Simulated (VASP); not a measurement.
A run of VASP 6.6.1:

File INCAR:

```
SYSTEM = B16CN16O
ALGO = Normal ; EDIFF = 1E-6
ENCUT = 520 ; GGA = PE
GGA_COMPAT = .FALSE. ; ISIF = 2
ISMEAR = 0 ; LASPH = .TRUE.
LCHARG = .FALSE. ; LREAL = Auto
LWAVE = .FALSE. ; NBANDS = 92
NELM = 120 ; NELMDL = -8
PREC = Accurate ; SIGMA = 0.05
```

File KPOINTS:

```
k-points
0
G
  1 1 1
  0 0 0
```

File POSCAR:

```
B16CN16O
1.0
   10.0400000000      0.0000000000      0.0000000000
   -5.0200000000      8.6948950000      0.0000000000
    0.0000000000      0.0000000000     11.0000000000
B N C O
16 16 1 1
Direct
    0.0000163863      0.0003985097      0.0808071818
    0.0000105938      0.2503899127      0.0807988182
    0.0000309492      0.5003776354      0.0805660000
    0.0000636468      0.7503221143      0.0804910000
    0.2500164875      0.0003405447      0.0805173636
    0.2500071611      0.2503892226      0.0807893636
    0.2499919188      0.5003830409      0.0807357273
    0.2499965899      0.7503477615      0.0805371818
    0.5000052050      0.0003490554      0.0806809091
    0.5000085948      0.2503608152      0.0806870000
    0.4999821133      0.5003660194      0.0807938182
    0.4999824449      0.7503640930      0.0807902727
    0.7499990806      0.0003728625      0.0808318182
    0.7500222763      0.2503650705      0.0806960909
    0.7500286465      0.5003558985      0.0805512727
    0.7499755897      0.7503591475      0.0808135455
    0.1666731960      0.0836973880      0.0807856364
    0.1666726447      0.3337008670      0.0807961818
    0.1666737772      0.5836997457      0.0805266364
    0.1666863221      0.8337098953      0.0801920000
    0.4166791886      0.0837006082      0.0806200909
    0.4166731539      0.3337002920      0.0807661818
    0.4166724444      0.5837006657      0.0807915455
    0.4166733161      0.8336986243      0.0806702727
    0.6666755176      0.0836978480      0.0807536364
    0.6666729679      0.3336945415      0.0806425455
    0.6666759572      0.5837003207      0.0808032727
    0.6666751860      0.8336997744      0.0808609091
    0.9166735985      0.0836981930      0.0808648182
    0.9166747055      0.3337004070      0.0806956364
    0.9166645602      0.5836892797      0.0802690909
    0.9166838018      0.8336901136      0.0809333636
    0.9912605436      0.7606348323      0.4154008182
    0.9313195106      0.8115149177      0.4698128182
```

Potentials or basis: VASP PAW PBE potentials, release 64 (B, N, C, O).

Command:

```console
$ cat potpaw_PBE.64/B/POTCAR potpaw_PBE.64/N/POTCAR potpaw_PBE.64/C/POTCAR potpaw_PBE.64/O/POTCAR > POTCAR
$ mpirun -np 1 vasp_gam > vasp.out
```

Hardware: 1 thread of Intel(R) Xeon(R) Processor (Emerald Rapids) (shared host).

How long does it take, and how much memory?

Run time: 6 min on 1 thread of Intel(R) Xeon(R) Processor (Emerald Rapids), on a shared host, peak memory 1 GiB. Counts: scf iterations 26, k points 1.
